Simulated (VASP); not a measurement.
Runs of VASP 6.6.1 on Tl. The structure is hexagonal, space group P6_3/mmc (No. 194). The conventional cell has a = 3.539 Å, b = 3.539 Å, c = 5.562 Å, α = 90.00°, β = 90.00°, γ = 120.00°. Tl (site symmetry -6m2) has 12 Tl at 3.45 to 3.54 Å within 4.5 Å. 

```csv
smearing,gap on the mesh (eV),pressure (GPa)
fermi-dirac 0.2 eV,none,(a)
methfessel-paxton 0.3 eV,none,-0.1
fermi-dirac 0.01 eV,none,-0.2
methfessel-paxton 0.1 eV,none,-0.1
```

Alike in all rows: task single point; level r2SCAN; potentials or basis VASP PAW PBE potentials, release 64 (Tl_d); no spin polarisation; cell as given; k mesh 10 × 10 × 6; cutoff (eV) 520.

Q: Estimate the missing entries.

A: (a) 0.1.

Caveats: the PAW data sets were made with another functional, which shifts forces and pressure a little; spin-orbit coupling is left out, which moves the levels of the heavy elements.

A k mesh can miss the band edges, and the runs leave out spin-orbit coupling on Tl.

A gap of «none» marks levels without a gap at the run's occupations.

Time and hardware: 4 timed runs behind this (r2SCAN single point; inputs of 2 atoms) needed 94 s to 6.4 min of wall time each, on one MPI rank of Intel Xeon 8481C or virtual AMD Turin. Launch command: `mpirun -np 1 vasp_std > vasp.out`. The hosts were shared, so the times are rough.
